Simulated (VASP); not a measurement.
Wanted: the native input for a VASP 6.6.1 run.

```
Task                   : single point
Functional             : PBEsol
Potentials or basis    : VASP PAW PBE potentials, release 64 (Si, Ge_d)
Cutoff                 : 520 eV
k mesh                 : 6 × 6 × 6
Occupations            : gaussian, width 0.03 eV
Spin                   : no spin polarisation
Dipole correction      : no
Further INCAR settings : ALGO = Normal; EDIFF = 1e-06; NBANDS = 31
```

The structure of Si7Ge lies in POSCAR:

```
Si7Ge
1.0
    5.4653950700      0.0000000000      0.0000000000
    0.0000000000      5.4653950700      0.0000000000
    0.0000000000      0.0000000000      5.4653950700
Si Ge
7 1
Direct
    0.2526152100      0.2526152100      0.2526152100
    0.0000000000      0.5000000000      0.5000000000
    0.5000000000      0.5000000000      0.0000000000
    0.5000000000      0.0000000000      0.5000000000
    0.7473847900      0.2526152100      0.7473847900
    0.7473847900      0.7473847900      0.2526152100
    0.2526152100      0.7473847900      0.7473847900
   -0.0158456140     -0.0158456140     -0.0158456140
```

This cell differs from its parent crystal: atom 8 (Ge) moved -0.150 Å towards its neighbour atom 1 (Si) at 2.391 Å.

The input as run:

INCAR

```
SYSTEM = Si7Ge
PREC = Accurate
ENCUT = 520
EDIFF = 1E-6
ISMEAR = 0
SIGMA = 0.03
LREAL = .FALSE.
LASPH = .TRUE.
NELM = 80
ALGO = Normal
ISIF = 2
LWAVE = .FALSE.
LCHARG = .FALSE.
GGA = PS
NBANDS = 31
```

KPOINTS

```
Automatic mesh
0
G
  6 6 6
  0 0 0
```

Potentials or basis: VASP PAW PBE potentials, release 64 (Si, Ge_d).

Run with:

```bash
$ cat potpaw_PBE.64/Si/POTCAR potpaw_PBE.64/Ge_d/POTCAR > POTCAR
$ mpirun -np 1 vasp_std > vasp.out
```

Results of the run:

| Quantity | Value |
| --- | --- |
| Pressure | -0.1 GPa |
| Largest force | 1.499 eV/Å |
| Band gap on the k mesh | 0.15 eV |

Caveat: the cell differs from its parent crystal (atom 8 (Ge) moved -0.150 Å towards its neighbour atom 1 (Si) at 2.391 Å); the PAW data sets were made with another functional, which shifts forces and pressure a little.

Run time: 60 s on 1 thread of Intel(R) Xeon(R) 6975P-C (Granite Rapids) (shared host), peak memory 0.33 GiB.
